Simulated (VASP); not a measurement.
Write the native input for VASP 6.6.1 that does the following.

| Property | Result |
| --- | --- |
| Task | single point |
| Functional | PBE |
| Potentials or basis | VASP PAW PBE potentials, release 64 (Si, Co) |
| Cutoff | 520 eV |
| k mesh | 12 × 12 × 1 |
| Occupations | methfessel-paxton, width 0.1 eV |
| Spin | no spin polarisation |
| Dipole correction | yes |
| Further INCAR settings | ALGO = Normal; EDIFF = 1e-06; NBANDS = 26; NELMDL = -8 |

The structure of CoSi2 lies in POSCAR:

```
CoSi2
1.0
    3.6174700872      0.0000000000      0.0000000000
   -1.8087350436      3.1328209929      0.0000000000
    0.0000000000      0.0000000000     26.3640118183
Si Co
4 2
Direct
    1.0000000000      0.0000000000      0.5844296929
    0.3333333333      0.6666666667      0.6431017467
    0.6666666667      0.3333333333      0.6987093749
    1.0000000000      0.0000000000      0.7605401796
    0.6666666667      0.3333333333      0.6096172833
    0.3333333333      0.6666666667      0.7313695207
```

These files were run (other wordings do the same):

INCAR

```
SYSTEM = CoSi2
  PREC = Accurate
  ENCUT = 520
  EDIFF = 1E-6
  ISMEAR = 1
  SIGMA = 0.1
  LREAL = .FALSE.
  LASPH = .TRUE.
  NELM = 120
  ALGO = Normal
  ISIF = 2
  LWAVE = .FALSE.
  LCHARG = .TRUE.
  LDIPOL = .TRUE.
  IDIPOL = 3
  DIPOL = 0.5 0.5 0.671
  GGA = PE
  LELF = .TRUE.
  LVHAR = .TRUE.
  LVACPOTAV = .TRUE.
  NBANDS = 26
  GGA_COMPAT = .FALSE.
  NELMDL = -8
```

KPOINTS

```
Automatic mesh
0
G
  12 12 1
  0 0 0
```

Potentials or basis: VASP PAW PBE potentials, release 64 (Si, Co).

Command:

```bash
$ cat potpaw_PBE.64/Si/POTCAR potpaw_PBE.64/Co/POTCAR > POTCAR
$ mpirun -np 1 vasp_std > vasp.out
```

Results of the run:

- Largest force: 0.786 eV/Å
- Band gap on the k mesh: zero (bands 17 and 18 overlap by 2.54 eV)

Wall time 7.3 min on 1 thread of Intel Xeon 8259CL (shared host), peak memory 0.44 GiB.
